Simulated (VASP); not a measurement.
A run of VASP 6.6.1 is set up as follows.

File INCAR:

```
SYSTEM = MgS
  ALGO = Normal
  EDIFF = 1E-7
  EDIFFG = -0.01
  ENCUT = 600
  GGA = PE
  GGA_COMPAT = .False.
  IBRION = 2
  ISIF = 3
  ISMEAR = 0
  LASPH = .True.
  LCHARG = .False.
  LREAL = .False.
  LWAVE = .False.
  NELM = 120
  NELMIN = 4
  NSW = 100
  PREC = Accurate
  SIGMA = 0.02
```

File KPOINTS:

```
k-points
0
Gamma
  8 8 8
  0 0 0
```

POSCAR

```
MgS
1.0
    0.0000000000      2.6043975400      2.6043975400
    2.6043975400      0.0000000000      2.6043975400
    2.6043975400      2.6043975400      0.0000000000
Mg S
1 1
Direct
    0.0000000000      0.0000000000      0.0000000000
    0.5000000000      0.5000000000      0.5000000000
```

Potentials or basis: VASP PAW PBE potentials, release 64 (Mg, S).

Command:

```bash
$ cat potpaw_PBE.64/Mg/POTCAR potpaw_PBE.64/S/POTCAR > POTCAR
$ mpirun -np 1 vasp_std > vasp.out
```

(1) What does it give for the band gap on the k mesh?

(2) Predict the relaxed cell.

(3) Predict the relaxed volume.

## Answers

(1) 2.75 eV (least direct gap 3.62 eV).

(2) a = 3.693 Å, b = 3.693 Å, c = 3.693 Å, α = 60.00°, β = 60.00°, γ = 60.00°.

(3) 17.81 Å³/atom.

The PBE cell relaxation behind this (2 atoms in its input) took 30 s of wall time on one MPI rank of Intel Xeon 8481C. The host was shared with other jobs, which can slow a run.
